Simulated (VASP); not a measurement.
# Ta2Al5 (F-43m) in VASP: single point with PBE

Aim: the single point of Ta2Al5 with PBE.

Everything below comes from runs of VASP 6.6.1. Logs are shortened: lines on timing, memory, paths and dates and some standing lists are left out, and cuts for length are marked.

### 1 The cell of the first run

It takes space group F-43m (No. 216, cubic). The conventional cell has a = 9.034 Å, b = 9.034 Å, c = 9.034 Å, α = 90.00°, β = 90.00°, γ = 90.00°. Within 3.1 Å of Ta (site symmetry -43m) lie 4 Al at 2.38 Å. Ta (site symmetry -43m) has 16 Al at 3.84 to 3.91 Å and 4 Ta at 3.91 Å within 5.0 Å. Al (site symmetry 3m) has 1 Ta at 2.38 Å and 3 Al at 2.50 Å within 3.1 Å. Within 4.9 Å of Al (site symmetry -43m) lie 12 Al at 3.70 Å and 10 Ta at 3.91 to 4.52 Å.

The cell was generated, and may not be a known phase.

### 2 Single point, PBE

INCAR reads:

```
SYSTEM = Ta2Al5
PREC = Accurate
ENCUT = 500
EDIFF = 1E-6
ISMEAR = 0
SIGMA = 0.2
LREAL = .FALSE.
LASPH = .TRUE.
NELM = 120
ALGO = Normal
ISIF = 2
LWAVE = .FALSE.
LCHARG = .FALSE.
GGA = PE
NBANDS = 28
GGA_COMPAT = .FALSE.
```

KPOINTS reads:

```
regular mesh
0
G
  4 4 4
  0 0 0
```

POSCAR reads:

```
Ta2Al5
1.0
    0.0000000000      4.5171595058      4.5171595058
    4.5171595058      0.0000000000      4.5171595058
    4.5171595058      4.5171595058      0.0000000000
Ta Al
2 5
Direct
    0.0000000000      0.0000000000      0.0000000000
    0.7500000000      0.7500000000      0.7500000000
    0.1520720930      0.1520720930      0.1520720930
    0.1520720930      0.1520720930      0.5437837210
    0.1520720930      0.5437837210      0.1520720930
    0.5437837210      0.1520720930      0.1520720930
    0.5000000000      0.5000000000      0.5000000000
```

Potentials or basis: VASP PAW PBE potentials, release 64 (Ta_pv, Al).

Run with:

```console
$ cat potpaw_PBE.64/Ta_pv/POTCAR potpaw_PBE.64/Al/POTCAR > POTCAR
$ mpirun -np 1 vasp_std > vasp.out
```

OUTCAR:

```text
SYSTEM = Ta2Al5
   PREC = Accurate
   ENCUT = 500
   EDIFF = 1E-6
   ISMEAR = 0
   LREAL = .FALSE.
   LASPH = .TRUE.
   NELM = 120
   ISIF = 2
   GGA = PE

 ion  position               nearest neighbor table
   1  0.000  0.000  0.000-   4 2.38   5 2.38   6 2.38   3 2.38
   2  0.750  0.750  0.750-
   3  0.152  0.152  0.152-   1 2.38   4 2.50   5 2.50   6 2.50
   4  0.152  0.152  0.544-   1 2.38   3 2.50   5 2.50   6 2.50
   5  0.152  0.544  0.152-   1 2.38   3 2.50   4 2.50   6 2.50
   6  0.544  0.152  0.152-   1 2.38   3 2.50   4 2.50   5 2.50
   7  0.500  0.500  0.500-

  LATTYP: Found a face centered cubic cell.
 ALAT       =     9.0343190116

  Lattice vectors:

 A1 = (   0.0000000000,   4.5171595058,   4.5171595058)
 A2 = (   4.5171595058,   0.0000000000,   4.5171595058)
 A3 = (   4.5171595058,   4.5171595058,   0.0000000000)

Analysis of symmetry for initial positions (statically):
=====================================================================
 Subroutine PRICEL returns:
 Original cell was already a primitive cell.

 Routine SETGRP: Setting up the symmetry group for a
 face centered cubic supercell.

 Subroutine GETGRP returns: Found 24 space group operations
 (whereof 24 operations were pure point group operations)
 out of a pool of 48 trial point group operations.

The static configuration has the point symmetry T_d .

Analysis of symmetry for dynamics (positions and initial velocities):
=====================================================================
 Subroutine PRICEL returns:
 Original cell was already a primitive cell.

 Routine SETGRP: Setting up the symmetry group for a
 face centered cubic supercell.

 Subroutine GETGRP returns: Found 24 space group operations
 (whereof 24 operations were pure point group operations)
 out of a pool of 48 trial point group operations.

The dynamic configuration has the point symmetry T_d .

 Subroutine INISYM returns: Found 24 space group operations
 (whereof 24 operations are pure point group operations),
 and found     1 'primitive' translations

----------------------------------------------------------------------------------------

                                     Primitive cell

  volume of cell :     184.3428

  direct lattice vectors                    reciprocal lattice vectors
     0.000000000  4.517159506  4.517159506    -0.110689029  0.110689029  0.110689029
     4.517159506  0.000000000  4.517159506     0.110689029 -0.110689029  0.110689029
     4.517159506  4.517159506  0.000000000     0.110689029  0.110689029 -0.110689029

  length of vectors
     6.388228237  6.388228237  6.388228237     0.191719022  0.191719022  0.191719022

  position of ions in fractional coordinates (direct lattice)
     0.000000000  0.000000000  0.000000000
     0.750000000  0.750000000  0.750000000
     0.152072093  0.152072093  0.152072093
     0.152072093  0.152072093  0.543783721
     0.152072093  0.543783721  0.152072093
     0.543783721  0.152072093  0.152072093
     0.500000000  0.500000000  0.500000000

  ion indices of the primitive-cell ions
   primitive index   ion index
                 1           1
                 2           2
                 3           3
                 4           4
                 5           5
                 6           6
                 7           7

----------------------------------------------------------------------------------------

 KPOINTS: regular mesh

Automatic generation of k-mesh.
 Grid dimensions read from file:
 generate k-points for:    4    4    4

 Generating k-lattice:

  Cartesian coordinates                     Fractional coordinates (reciprocal lattice)
    -0.027672257  0.027672257  0.027672257     0.250000000  0.000000000  0.000000000
     0.027672257 -0.027672257  0.027672257     0.000000000  0.250000000  0.000000000
     0.027672257  0.027672257 -0.027672257     0.000000000  0.000000000  0.250000000

  Length of vectors
     0.047929756  0.047929756  0.047929756

  Shift w.r.t. Gamma in fractional coordinates (k-lattice)
     0.000000000  0.000000000  0.000000000

 Subroutine IBZKPT returns following result:
 ===========================================

 Found      8 irreducible k-points:

 Following reciprocal coordinates:
            Coordinates               Weight
  0.000000  0.000000  0.000000      1.000000
  0.250000  0.000000  0.000000      8.000000
  0.500000  0.000000  0.000000      4.000000
  0.250000  0.250000  0.000000      6.000000
  0.500000  0.250000  0.000000     24.000000
 -0.250000  0.250000  0.000000     12.000000
  0.500000  0.500000  0.000000      3.000000
 -0.250000  0.500000  0.250000      6.000000
   k-points           NKPTS =      8   k-points in BZ     NKDIM =      8   number of bands    NBANDS=     28
   number of dos      NEDOS =    301   number of ions     NIONS =      7
   total plane-waves  NPLWV = 110592
   dimension x,y,z NGX =    48 NGY =   48 NGZ =   48
   dimension x,y,z NGXF=    96 NGYF=   96 NGZF=   96
   ions per type =               2   5
   NGX,Y,Z   is equivalent  to a cutoff of  12.49, 12.49, 12.49 a.u.
   NGXF,Y,Z  is equivalent  to a cutoff of  24.98, 24.98, 24.98 a.u.
 SYSTEM =  Ta2Al5
   PREC   = accura    normal or accurate (medium, high low for compatibility)
   ISTART =      0    job   : 0-new  1-cont  2-samecut
   ICHARG =      2    charge: 1-file 2-atom 10-const
   ISPIN  =      1    spin polarized calculation?
   LNONCOLLINEAR =      F non collinear calculations
   LSORBIT =      F    spin-orbit coupling
   LASPH  =      T    aspherical Exc in radial PAW
   ENCUT  =  500.0 eV  36.75 Ry    6.06 a.u.  11.65 11.65 11.65*2*pi/ulx,y,z
   NELM   =    120;   NELMIN=  2; NELMDL= -5     # of ELM steps
   EDIFF  = 0.1E-05   stopping-criterion for ELM
   LREAL  =      F    real-space projection
   EDIFFG = 0.1E-04   stopping-criterion for IOM
   NSW    =      0    number of steps for IOM
   IBRION =     -1    ionic relax: 0-MD 1-quasi-New 2-CG
   NFREE  =      0    steps in history (QN), initial steepest desc. (CG)
   ISIF   =      2    stress and relaxation
   ISYM   =      2    0-nonsym 1-usesym 2-fastsym
   POTIM  = 0.5000    time-step for ionic-motion
   TEBEG  =    0.0;   TEEND  =   0.0 temperature during run
   PSTRESS=    0.0 pullay stress
   NELECT =      37.0000    total number of electrons
   NUPDOWN=      -1.0000    fix difference up-down
   EMIN   =  10.00;   EMAX   =-10.00  energy-range for DOS
   EFERMI =   0.00;   METHOD = LEGACY
   ISMEAR =     0;   SIGMA  =   0.20  broadening in eV -4-tet -1-fermi 0-gaus
   EFERMI_NEDOS =   21; number of points for ismear=-14 and -15
   IALGO  =     38    algorithm
   IMIX   =      4    mixing-type and parameters
     AMIX     =   0.40;   BMIX     =  1.00
     AMIX_MAG =   1.60;   BMIX_MAG =  1.00
  volume/ion in A,a.u.               =      26.33       177.72
  Fermi-wavevector in a.u.,A,eV,Ry     =   0.958517  1.811335 12.500428  0.918756
  Thomas-Fermi vector in A             =   2.087632
   LORBIT       =      0    0 simple, 1 ext, 2 COOP (PROOUT), +10 PAW based schemes
   GGA     = PE    functional components
   LHFCALC =     F    Hartree Fock is set to
   AEXX    =    0.0000 exact exchange contribution
   IVDW    =     0    specifies the selected vdW correction
   LEPSILON=     F    determine dielectric tensor
   LRPA    =     F    only Hartree local field effects (RPA)
 non-spin polarized calculation
 Gauss-broadening in eV      SIGMA  =   0.20
  energy-cutoff  :      500.00
  volume of cell :      184.34
 maximum number of plane-waves:      4720
 NGX is ok and might be reduce to    48

 number of electron      36.9999997 magnetization

 Free energy of the ion-electron system (eV)
  ---------------------------------------------------
  ext. energy  EPLUGINS =         0.00000000
  ---------------------------------------------------
  free energy    TOTEN  =       -30.00650463 eV

  energy without entropy =      -29.90480809  energy(sigma->0) =      -29.95565636

 E-fermi :   3.2843     XC(G=0):  -9.0305

 val. band max:        3.2376184295   @ k =   0.5000   0.5000   0.0000
 cond. band min:       3.3808322213   @ k =  -0.2500   0.2500   0.0000
 fundamental gap:      0.1432137918
 Fermi energy:         3.2843090892

 k-point     1 :       0.0000    0.0000    0.0000
  band No.  band energies     occupation
      1     -32.7183      2.00000
      2     -32.7183      2.00000
      3     -32.7183      2.00000
      4     -30.5915      2.00000
      5     -30.5915      2.00000
      6     -30.5915      2.00000
[... 20 lines left out ...]
     27       5.4038      0.00000
     28       5.4038      0.00000

 k-point     2 :       0.2500    0.0000    0.0000
  band No.  band energies     occupation
      1     -32.7183      2.00000
      2     -32.7183      2.00000
      3     -32.7183      2.00000
      4     -30.5915      2.00000
      5     -30.5915      2.00000
      6     -30.5915      2.00000
[... 20 lines left out ...]
     27       5.7920      0.00000
     28       5.7920      0.00000

 k-point     3 :       0.5000    0.0000    0.0000
  band No.  band energies     occupation
      1     -32.7183      2.00000
      2     -32.7183      2.00000
      3     -32.7183      2.00000
      4     -30.5915      2.00000
      5     -30.5915      2.00000
      6     -30.5915      2.00000
[... 20 lines left out ...]
     27       6.1491      0.00000
     28       6.1491      0.00000

 k-point     4 :       0.2500    0.2500    0.0000
  band No.  band energies     occupation
      1     -32.7183      2.00000
      2     -32.7183      2.00000
      3     -32.7182      2.00000
      4     -30.5915      2.00000
      5     -30.5915      2.00000
      6     -30.5915      2.00000
[... 20 lines left out ...]
     27       5.9272      0.00000
     28       6.4572      0.00000

 k-point     5 :       0.5000    0.2500    0.0000
  band No.  band energies     occupation
      1     -32.7183      2.00000
      2     -32.7183      2.00000
      3     -32.7182      2.00000
      4     -30.5915      2.00000
      5     -30.5915      2.00000
      6     -30.5915      2.00000
[... 20 lines left out ...]
     27       6.1378      0.00000
     28       6.1555      0.00000

 k-point     6 :      -0.2500    0.2500    0.0000
  band No.  band energies     occupation
      1     -32.7183      2.00000
      2     -32.7183      2.00000
      3     -32.7182      2.00000
      4     -30.5915      2.00000
      5     -30.5915      2.00000
      6     -30.5915      2.00000
[... 20 lines left out ...]
     27       5.8948      0.00000
     28       6.2425      0.00000

 k-point     7 :       0.5000    0.5000    0.0000
  band No.  band energies     occupation
      1     -32.7183      2.00000
      2     -32.7183      2.00000
      3     -32.7182      2.00000
      4     -30.5916      2.00000
      5     -30.5915      2.00000
      6     -30.5915      2.00000
[... 20 lines left out ...]
     27       6.1308      0.00000
     28       6.3258      0.00000

 k-point     8 :      -0.2500    0.5000    0.2500
  band No.  band energies     occupation
      1     -32.7183      2.00000
      2     -32.7183      2.00000
      3     -32.7182      2.00000
      4     -30.5915      2.00000
      5     -30.5915      2.00000
      6     -30.5915      2.00000
[... 20 lines left out ...]
     27       5.9791      0.00000
     28       6.0719      0.00000

------------------------ aborting loop because EDIFF is reached ----------------------------------------

  FORCE on cell =-STRESS in cart. coord.  units (eV):
  Direction    XX          YY          ZZ          XY          YZ          ZX
  --------------------------------------------------------------------------------------
  -------------------------------------------------------------------------------------
  Total        0.8368261      0.8368261      0.8368261      0.0000000      0.0000000     -0.0000000
  in kB        7.2730992      7.2730992      7.2730992      0.0000000      0.0000000     -0.0000000
  external PRESSURE =       7.2730992 kB  Pullay stress =       0.0000000 kB

 VOLUME and BASIS-vectors are now :
 -----------------------------------------------------------------------------
  energy-cutoff  :      500.00
  volume of cell :      184.34
      direct lattice vectors                 reciprocal lattice vectors
     0.000000000  4.517159506  4.517159506    -0.110689029  0.110689029  0.110689029
     4.517159506  0.000000000  4.517159506     0.110689029 -0.110689029  0.110689029
     4.517159506  4.517159506  0.000000000     0.110689029  0.110689029 -0.110689029

 POSITION                                       TOTAL-FORCE (eV/Angst)
 -----------------------------------------------------------------------------------
      0.00000      0.00000      0.00000        -0.000000      0.000000     -0.000000
      6.77574      6.77574      6.77574         0.000000      0.000000     -0.000000
      1.37387      1.37387      1.37387         0.010927      0.010927      0.010927
      3.14329      3.14329      1.37387        -0.010927     -0.010927      0.010927
      3.14329      1.37387      3.14329        -0.010927      0.010927     -0.010927
      1.37387      3.14329      3.14329         0.010927     -0.010927     -0.010927
      4.51716      4.51716      4.51716        -0.000000      0.000000     -0.000000
 -----------------------------------------------------------------------------------
    total drift:                                0.000000      0.000000      0.000000

  FREE ENERGIE OF THE ION-ELECTRON SYSTEM (eV)
  ---------------------------------------------------
  free  energy   TOTEN  =       -30.0065046270 eV

  energy  without entropy=      -29.9048080930  energy(sigma->0) =      -29.95565636
```

Wall time 72 s (1 thread of Intel Xeon 8481C, shared host); peak memory 0.32 GiB.

What came out:

* Free energy: -30.0065 eV
* Pressure: 0.7 GPa
* Largest force: 0.019 eV/Å
* Band gap on the k mesh: zero (an odd number of electrons rules out a gap without spin polarisation)

Forces in eV/Å, atoms in the order of the input:
```
Ta   0.000  0.000  0.000
Ta   0.000  0.000  0.000
Al   0.011  0.011  0.011
Al  -0.011 -0.011  0.011
Al  -0.011  0.011 -0.011
Al   0.011 -0.011 -0.011
Al   0.000  0.000  0.000
```

Caveat: spin-orbit coupling is left out, which moves the levels of the heavy elements.

The gap in the log of VASP goes by the Fermi energy; the results here count the filled bands.